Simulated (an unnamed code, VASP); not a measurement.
## NbC2 in VASP and in the unnamed code

```
Nb C
1.0
     3.84837    0.00000    0.00000
    -1.92419    3.33279    0.00000
     0.00000    0.00000    5.69735
Nb C
2 4
Direct
  0.33333 0.66667 0.25000
  0.66667 0.33333 0.75000
  0.33333 0.66667 0.63264
  0.66667 0.33333 0.13264
  0.33333 0.66667 0.86736
  0.66667 0.33333 0.36736
```

Change from the starting cell: species swapped into the MoS2 type (P6_3/mmc, No. 194).

Alike in both runs: task single point; functional PBE; k mesh 6 × 6 × 4; occupations gaussian, width 0.1 eV; collinear spin.

```csv
,VASP,unnamed code
version,VASP 6.6.1,unnamed code
potentials or method,"VASP PAW PBE potentials, release 64 (Nb_sv, C)","scalar-relativistic, plane waves, PAW"
plane-wave cutoff (eV),520,420
valence electrons in the cell,42,42
```

|  | VASP | unnamed code | unnamed code less VASP |
| --- | --- | --- | --- |
| gap on the k mesh at the Fermi level (eV) | none | none | - |
| pressure (GPa) | -0.1 | -0.1 | +0.07 |
| traceless stress, the component that is largest in VASP (GPa) | 0.10 | -0.09 | -0.187 |
| rms of the force components (eV/Å) | 0.052 | 0.005 | -0.0476 |
| net moment per atom (μB) | 0.00 | 0.00 | 0.000 |

Atom by atom the forces differ by 0.048 eV/Å (rms over components). A gap of «none» marks a metal or a gap that the smearing closes. The unnamed code's warnings: seeded moment not kept.

Time and hardware:

|  | VASP | unnamed code |
| --- | --- | --- |
| wall time | not given | 2.5 s |
| run on | 1 core | 1 thread |
| processor | Intel Xeon 6975P-C (Granite Rapids) | AMD EPYC 9R45 (Zen 5) |
| launch command | `mpirun -np 1 vasp_std > vasp.out` | `dft run input.yaml --threads 1 --pin off --max-ram 2560MiB --backend cpu --events-out ev --progress --plain --runs-dir out` |

Each time is that of a single run on a shared host, so it is rough. A run may also have computed things that aren't shown. The unnamed code was a development build.
